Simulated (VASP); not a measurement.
Wanted: the native input for a VASP 6.6.1 run.

* Task: single point
* Functional: PBE
* Potentials or basis: VASP PAW PBE potentials, release 64 (Br, O)
* Cutoff: 520 eV
* k mesh: 20 × 20 × 20
* Occupations: fermi-dirac, width 0.0612256 eV
* Spin: no spin polarisation
* Dipole correction: no
* Further INCAR settings: ALGO = Normal; EDIFF = 1e-07; NBANDS = 57

The structure of Br2O5 (cubic X2O5 type) lies in POSCAR:

```
Br2O5
1.0
    5.2729220177      0.0000000000      0.0000000000
    0.0000000000      5.2729220177      0.0000000000
    0.0000000000      0.0000000000      5.2729220177
Br O
4 10
Direct
    0.0000000000      0.0000000000      0.0000000000
    0.5000000000      0.5000000000      0.0000000000
    0.5000000000      0.0000000000      0.5000000000
    0.0000000000      0.5000000000      0.5000000000
    0.5000000000      0.0000000000      0.0000000000
    0.0000000000      0.5000000000      0.0000000000
    0.0000000000      0.0000000000      0.5000000000
    0.5000000000      0.5000000000      0.5000000000
    0.7500000000      0.7500000000      0.2500000000
    0.7500000000      0.2500000000      0.7500000000
    0.2500000000      0.7500000000      0.7500000000
    0.7500000000      0.2500000000      0.2500000000
    0.2500000000      0.7500000000      0.2500000000
    0.2500000000      0.2500000000      0.7500000000
```

The input as run:

INCAR

```
ALGO = Normal
EDIFF = 1E-7
ENCUT = 520
GGA = PE
ISIF = 2
ISMEAR = -1
KPAR = 4
LASPH = T
LCHARG = F
LREAL = F
LWAVE = F
NBANDS = 57
NELM = 80
PREC = Accurate
SIGMA = 0.06122561905347299
```

KPOINTS

```
k-points
0
Gamma
  20 20 20
```

Potentials or basis: VASP PAW PBE potentials, release 64 (Br, O).

The run is started by

```bash
$ cat potpaw_PBE.64/Br/POTCAR potpaw_PBE.64/O/POTCAR > POTCAR
$ mpirun -np 4 vasp_std > vasp.out
```

It gave:

```yaml
Pressure: 7.5 GPa
Band_gap_on_the_k_mesh: zero (bands 44 and 45 overlap by 0.38 eV)
```

Caveat: the cell stands under pressure.

Run time: 6.3 min on 4 MPI ranks on Intel(R) Xeon(R) 6975P-C (Granite Rapids), with other jobs on the host, peak memory 1.4 GiB a rank.
